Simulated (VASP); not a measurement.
BH4Pt:

```
B H Pt
1.0
     0.00000    2.94298    2.94298
     2.94298    0.00000    2.94298
     2.94298    2.94298    0.00000
B H Pt
1 4 1
Direct
  0.00000 0.00000 0.00000
  0.62513 0.12462 0.62513
  0.62513 0.62513 0.12462
  0.62513 0.62513 0.62513
  0.12462 0.62513 0.62513
  0.25000 0.25000 0.25000
```

The cell was generated, and may not be a known phase.

- Program: VASP 6.6.1
- Task: relaxation of cell and atoms
- Functional: PBE
- Potentials or basis: VASP PAW PBE potentials, release 64 (B, H, Pt)
- Cutoff: 500 eV
- k mesh: 6 × 6 × 6
- Occupations: gaussian, width 0.1 eV
- Spin: no spin polarisation

At the start: pressure -28.2 GPa; volume 8.50 Å³/atom.

**Question.** How do energy, volume and symmetry change on relaxing?

**Answer.** Over 23 steps the energy falls by 379.7 meV/atom and the volume is 6.20 Å³/atom (-27.1 %); space group F-43m (No. 216, to 0.1 Å) before and after.

The path:
```tsv
step	energy change (eV)	largest force (eV/Å)	pressure (GPa)	volume (Å³)
1	0.0000	0.0763	-28.22	50.98
2	-1.5948	0.0055	-17.97	40.71
3	-1.8989	0.0431	-2.67	36.37
4	-1.9032	0.0531	0.59	35.73
5	-1.9030	0.0488	-0.82	36.00
6	-1.9035	0.0490	-0.83	35.99
7	-1.9050	0.0492	-0.86	35.99
8	-1.9080	0.0481	-0.89	35.97
9	-1.9137	0.0439	-0.82	35.94
10	-1.9332	0.1640	0.07	35.88
11	-2.0729	0.3584	3.38	35.76
12	-1.9780	1.5764	12.48	35.51
13	-2.1320	0.3511	4.45	35.71
14	-2.2432	0.0252	7.39	35.61
15	-2.2439	0.0129	7.35	35.63
16	-2.2456	0.0251	7.27	35.66
17	-2.2470	0.1057	7.11	35.74
18	-2.2488	0.1023	6.90	35.78
19	-2.2537	0.0925	6.27	35.90
20	-2.2621	0.0729	5.04	36.13
21	-2.2736	0.0347	2.68	36.60
22	-2.2764	0.0377	-1.63	37.55
23	-2.2785	0.0102	-0.01	37.18
```

Final structure:
```cif
data_structure
_symmetry_space_group_name_H-M 'P 1'
_symmetry_Int_Tables_number 1
_cell_length_a 3.7462
_cell_length_b 3.7462
_cell_length_c 3.7462
_cell_angle_alpha 60.000
_cell_angle_beta 60.000
_cell_angle_gamma 60.000
_cell_volume 37.18
loop_
_atom_site_label
_atom_site_type_symbol
_atom_site_fract_x
_atom_site_fract_y
_atom_site_fract_z
_atom_site_occupancy
B1 B 0.00000 0.00000 0.00000 1
H1 H 0.66841 0.99478 0.66841 1
H2 H 0.66841 0.66841 0.99478 1
H3 H 0.66841 0.66841 0.66841 1
H4 H 0.99478 0.66841 0.66841 1
Pt1 Pt 0.25000 0.25000 0.25000 1
```

Caveat: the volume moved by over 15 % at a fixed basis, so the end points are rough; an odd number of electrons without spin polarisation forces a metal; a magnetic or distorted state may lie lower.

Cost: the PBE cell relaxation behind this (6 atoms in its input) took 2.2 min (wall time) on one MPI rank of Intel Xeon 8481C. Launch command: `mpirun -np 1 vasp_std > vasp.out`. The host was shared with other jobs.
